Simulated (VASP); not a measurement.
# Hf2As (an interface model) in VASP: single point with PBE+D4

Aim: the single point of Hf2As (an interface model) with PBE+D4.

All numbers are computed with VASP 6.6.1; they aren't measurements. Logs are shortened: lines on timing, memory, paths and dates and some standing lists are left out, and cuts for length are marked.

## Step 1: The cell of the first run

The cell holds layers of an interface, 18 atoms: a = 6.176 Å, b = 6.176 Å, c = 23.336 Å, α = 90.00°, β = 90.00°, γ = 120.00°.

## Step 2: Single point, PBE+D4

The input, INCAR:

```
  PREC = Accurate
  ENCUT = 400
  EDIFF = 1E-6
  ISMEAR = 1
  SIGMA = 0.1
  LREAL = F
  LASPH = T
  NELM = 120
  ALGO = Normal
  ISIF = 2
  LWAVE = F
  LCHARG = T
  LDIPOL = T
  IDIPOL = 3
  DIPOL = 0.5 0.5 0.488
  GGA = PE
  IVDW = 13
  LELF = T
  LVHAR = T
  LVACPOTAV = T
  NBANDS = 90
  GGA_COMPAT = F
  NELMDL = -8
```

The input, KPOINTS:

```
regular mesh
0
Gamma
  4 4 1
```

The input, POSCAR:

```
Hf2As
1.0
   -0.0000000286      6.1757517319      0.0000000000
   -5.3483578730     -3.0878758907      0.0000000000
    0.0000000000      0.0000000000     23.3356160951
Hf As
12 6
Direct
    0.3333333333      0.1666666667      0.2999706531
    0.3333333333      0.6666666667      0.2999706531
    0.8333333333      0.1666666667      0.2999706531
    0.8333333333      0.6666666667      0.2999706531
    0.1666666667      0.3333333333      0.4051844344
    0.1716012526      0.8368353407      0.4041829218
    0.6652340881      0.3283987474      0.4041829218
    0.6631646593      0.8347659119      0.4041829218
    0.3356691709      0.1706087628      0.5152461386
    0.3293912372      0.6650604081      0.5152461386
    0.8349395919      0.1643308291      0.5152461386
    0.8333333333      0.6666666667      0.5112724039
    0.5000000000      0.0000000000      0.6169207901
    0.1666666667      0.3333333333      0.6158340225
    0.8333333333      0.6666666667      0.6256258100
    0.1807783317      0.6656135557      0.6814077336
    0.8343864443      0.0151647760      0.6814077336
    0.4848352240      0.3192216683      0.6814077336
```

Potentials or basis: VASP PAW PBE potentials, release 64 (Hf_pv, As).

The run is started by

```bash
cat potpaw_PBE.64/Hf_pv/POTCAR potpaw_PBE.64/As/POTCAR > POTCAR
mpirun -np 1 vasp_std > vasp.out
```

OUTCAR:

```text
PREC = Accurate
   ENCUT = 400
   EDIFF = 1E-6
   ISMEAR = 1
   LREAL = F
   LASPH = T
   NELM = 120
   ISIF = 2
   GGA = PE
   IVDW = 13
   NELMDL = -8

 ion  position               nearest neighbor table
   1  0.333  0.167  0.300-   6 3.00   7 3.01   5 3.03   2 3.09   2 3.09   3 3.09   3 3.09   4 3.09
                             4 3.09
   2  0.333  0.667  0.300-   8 3.00   6 3.01   5 3.03   1 3.09   1 3.09   4 3.09   4 3.09   3 3.09
                             3 3.09
   3  0.833  0.167  0.300-   7 3.00   8 3.01   5 3.03   4 3.09   4 3.09   1 3.09   1 3.09   2 3.09
                             2 3.09
   4  0.833  0.667  0.300-   8 3.03   6 3.03   7 3.03   3 3.09   3 3.09   2 3.09   2 3.09   1 3.09
                             1 3.09
   5  0.167  0.333  0.405-   1 3.03   2 3.03   3 3.03   6 3.08   8 3.08   7 3.08   7 3.09   8 3.09
                             6 3.09   9 3.12  11 3.12  10 3.12
   6  0.172  0.837  0.404-   1 3.00   2 3.01   4 3.03   8 3.04   7 3.04   5 3.08  12 3.09   5 3.09
                             8 3.13   7 3.13  10 3.13   9 3.15
   7  0.665  0.328  0.404-   3 3.00   1 3.01   4 3.03   8 3.04   6 3.04   5 3.08  12 3.09   5 3.09
                             8 3.13   6 3.13   9 3.13  11 3.15
   8  0.663  0.835  0.404-   2 3.00   3 3.01   4 3.03   7 3.04   6 3.04   5 3.08  12 3.09   5 3.09
                             7 3.13   6 3.13  11 3.13  10 3.15
   9  0.336  0.171  0.515-  14 2.94  13 2.97  12 3.07  10 3.07  11 3.07  10 3.10  11 3.10  12 3.11
                             5 3.12   7 3.13   6 3.15
  10  0.329  0.665  0.515-  14 2.94  13 2.97  12 3.07   9 3.07  11 3.07   9 3.10  11 3.10  12 3.11
                             5 3.12   6 3.13   8 3.15
  11  0.835  0.164  0.515-  14 2.94  13 2.97  12 3.07   9 3.07  10 3.07   9 3.10  10 3.10  12 3.11
                             5 3.12   8 3.13   7 3.15
  12  0.833  0.667  0.511-  15 2.67  11 3.07   9 3.07  10 3.07   8 3.09   6 3.09   7 3.09  10 3.11
                             9 3.11  11 3.11
  13  0.500  0.000  0.617-  18 2.52  17 2.52  16 2.52   9 2.97  10 2.97  11 2.97
  14  0.167  0.333  0.616-  18 2.53  17 2.53  16 2.53   9 2.94  11 2.94  10 2.94
  15  0.833  0.667  0.626-  17 2.51  18 2.51  16 2.51  12 2.67
  16  0.181  0.666  0.681-  15 2.51  13 2.52  14 2.53
  17  0.834  0.015  0.681-  15 2.51  13 2.52  14 2.53
  18  0.485  0.319  0.681-  15 2.51  13 2.52  14 2.53

  LATTYP: Found a hexagonal cell.
 ALAT       =     6.1757517319
 C/A-ratio  =     3.7785871434

  Lattice vectors:

 A1 = (  -0.0000000286,   6.1757517319,   0.0000000000)
 A2 = (  -5.3483578730,  -3.0878758907,   0.0000000000)
 A3 = (   0.0000000000,   0.0000000000,  23.3356160951)

Analysis of symmetry for initial positions (statically):
=====================================================================
 Subroutine PRICEL returns:
 Original cell was already a primitive cell.
[... 151 lines left out ...]
   EFERMI_NEDOS =   21; number of points for ismear=-14 and -15
   IALGO  =     38    algorithm
   IMIX   =      4    mixing-type and parameters
     AMIX     =   0.40;   BMIX     =  1.00
     AMIX_MAG =   1.60;   BMIX_MAG =  1.00
  volume/ion in A,a.u.               =      42.82       288.97
  Fermi-wavevector in a.u.,A,eV,Ry     =   0.948700  1.792782 12.245665  0.900031
  Thomas-Fermi vector in A             =   2.076913
   LORBIT       =      0    0 simple, 1 ext, 2 COOP (PROOUT), +10 PAW based schemes
   GGA     = PE    functional components
   LHFCALC =     F    Hartree Fock is set to
   AEXX    =    0.0000 exact exchange contribution
   IVDW    =    13    specifies the selected vdW correction
   LEPSILON=     F    determine dielectric tensor
   LRPA    =     F    only Hartree local field effects (RPA)
 non-spin polarized calculation
 Methfessel and Paxton  Order N= 1 SIGMA  =   0.10
  energy-cutoff  :      400.00
  volume of cell :      770.78
 maximum number of plane-waves:     14030
   NGX = 21   NGY = 21   NGZ = 77

 dipolmoment           0.000000      0.000000      0.003359 electrons x Angstroem

 number of electron     150.0000008 magnetization

 dipolmoment           0.000000      0.000000     -0.037436 electrons x Angstroem

 Free energy of the ion-electron system (eV)
  ---------------------------------------------------
  ext. energy  EPLUGINS =         0.00000000
  ---------------------------------------------------
  free energy    TOTEN  =      -142.00680191 eV

  energy without entropy =     -142.01268249  energy(sigma->0) =     -142.00876210

 E-fermi :   0.4658     XC(G=0):  -6.1817

 val. band max:        0.4223282549   @ k =   0.5000   0.0000   0.0000
 cond. band min:       0.4730796308   @ k =   0.2500   0.2500   0.0000
 fundamental gap:      0.0507513759
 Fermi energy:         0.4657731561

 k-point     1 :       0.0000    0.0000    0.0000
  band No.  band energies     occupation
      1     -30.4642      2.00000
      2     -30.4600      2.00000
      3     -30.4600      2.00000
      4     -30.4243      2.00000
      5     -30.3830      2.00000
      6     -30.3318      2.00000
[... 349 lines left out ...]
     86       1.3688     -0.00000
     87       1.4498     -0.00000
 [bands above 87 left out]

------------------------ aborting loop because EDIFF is reached ----------------------------------------

  DFT-D4 for vdW energy calculation

  Edisp (eV):   -4.27785

  FORCE on cell =-STRESS in cart. coord.  units (eV):
  Direction    XX          YY          ZZ          XY          YZ          ZX
  --------------------------------------------------------------------------------------
  -------------------------------------------------------------------------------------
  Total       5.74987     5.74987    -0.74229     0.00000    -0.00000     0.00000
  in kB      11.95195    11.95195    -1.54296     0.00000    -0.00000     0.00000
  external pressure =        7.45 kB  Pullay stress =        0.00 kB

 VOLUME and BASIS-vectors are now :
 -----------------------------------------------------------------------------
  energy-cutoff  :      400.00
  volume of cell :      770.78
      direct lattice vectors                 reciprocal lattice vectors
    -0.000000029  6.175751732  0.000000000    -0.093486639  0.161923607  0.000000000
    -5.348357873 -3.087875891  0.000000000    -0.186973277 -0.000000001  0.000000000
     0.000000000  0.000000000 23.335616095     0.000000000  0.000000000  0.042852950

 POSITION                                       TOTAL-FORCE (eV/Angst)
 -----------------------------------------------------------------------------------
     -0.89139      1.54394      7.00000        -0.027646     -0.098706      0.014164
     -3.56557     -0.00000      7.00000         0.099305      0.025411      0.014164
     -0.89139      4.63181      7.00000        -0.071659      0.073295      0.014164
     -3.56557      3.08788      7.00000         0.000000      0.000000      0.104390
     -1.78279     -0.00000      9.45523         0.000000      0.000000     -0.017024
     -4.47569     -1.52428      9.43186        -0.010255     -0.002629     -0.009094
[... 10 lines left out ...]
     -0.08111      5.10614     15.90107        -0.003219      0.004693      0.036598
     -1.70731      2.00851     15.90107        -0.002455     -0.005135      0.036598
 -----------------------------------------------------------------------------------
    total drift:                                0.000001      0.000000      0.000325

  FREE ENERGIE OF THE ION-ELECTRON SYSTEM (eV)
  ---------------------------------------------------
  free  energy   TOTEN  =      -146.2846508660 eV

  energy  without entropy=     -146.2905314455  energy(sigma->0) =     -146.28661106

 vacuum level on the upper side and lower side of the slab         4.783         4.988
```

stdout:

```text
POSCAR found type information on POSCAR HfAs
 POSCAR found :  2 types and      18 ions
 scaLAPACK will be used
 -----------------------------------------------------------------------------
[... 26 lines left out ...]
|     Did not find any points to average over, which means that no vacuum     |
|     field-free region was found. Please increase the size of  your cell     |
|     in the dimension of the dipole correction to obtain accurate            |
|     workfunction values.                                                    |
|                                                                             |
 -----------------------------------------------------------------------------
```

Run time: 40 min. Hardware: 1 thread of Intel Xeon 8259CL, shared host; peak memory 0.58 GiB.

Results:

```
Free energy                : -146.2847 eV
Largest force              : 0.104 eV/Å
Band gap on the k mesh     : zero (bands 75 and 76 overlap by 0.57 eV)
Dispersion energy per atom : -0.238 eV
```

Forces on the atoms (eV/Å):
```
Hf  -0.028 -0.099  0.014
Hf   0.099  0.025  0.014
Hf  -0.072  0.073  0.014
Hf   0.000  0.000  0.104
Hf   0.000  0.000 -0.017
Hf  -0.010 -0.003 -0.009
Hf   0.003  0.010 -0.009
Hf   0.007 -0.008 -0.009
Hf  -0.004 -0.013 -0.023
Hf   0.014  0.003 -0.023
Hf  -0.010  0.011 -0.023
Hf   0.000  0.000 -0.006
As   0.000  0.000 -0.043
As   0.000  0.000 -0.054
As   0.000  0.000 -0.041
As   0.006  0.000  0.037
As  -0.003  0.005  0.037
As  -0.002 -0.005  0.037
```

Caveat: spin-orbit coupling is left out, which moves the levels of the heavy elements.

The gap in the log of VASP goes by the Fermi energy; the results here count the filled bands.